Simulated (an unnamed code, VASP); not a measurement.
## La3Pb: VASP beside the unnamed code

```
CELL_PARAMETERS angstrom
5.10891 0.03972 -0.01838
0.03972 5.04812 0.11181
-0.01838 0.11181 5.06541
ATOMIC_POSITIONS crystal
La 0.47707 0.53075 0.99323
La 0.51720 0.99929 0.49765
La 0.02685 0.49186 0.51181
Pb 0.97395 0.00219 0.02104
```

Alike in both runs: task single point; functional LDA; k mesh 3 × 3 × 3; no spin polarisation.

|  | VASP | unnamed code |
| --- | --- | --- |
| version | VASP 6.6.1 | unnamed code |
| potentials or method | VASP PAW LDA potentials, release 64 (La, Pb_d), cutoff 520 eV | plane waves, PAW |
| occupations | methfessel-paxton of order 1, width 0.1 eV | cold |
| valence electrons in the cell | 47 | 47 |

VASP gave:

- pressure (GPa): -2.9
- traceless stress, the component that is largest in VASP (GPa): -0.58
- rms of the force components (eV/Å): 0.245

Task: Which values does the unnamed code return?

Result: Pressure (GPa): -2.8; traceless stress, the component that is largest in VASP (GPa): -0.62; rms of the force components (eV/Å): 0.250.

LDA's correlation is that of Perdew and Zunger in VASP and of Perdew and Wang (1992) in the unnamed code. Atom by atom the forces differ by 0.007 eV/Å (rms over components). The unnamed code's warnings: stress scf threshold loose.

The k mesh is coarse, so the values compare programs but aren't converged. Neither program's run includes spin-orbit coupling.
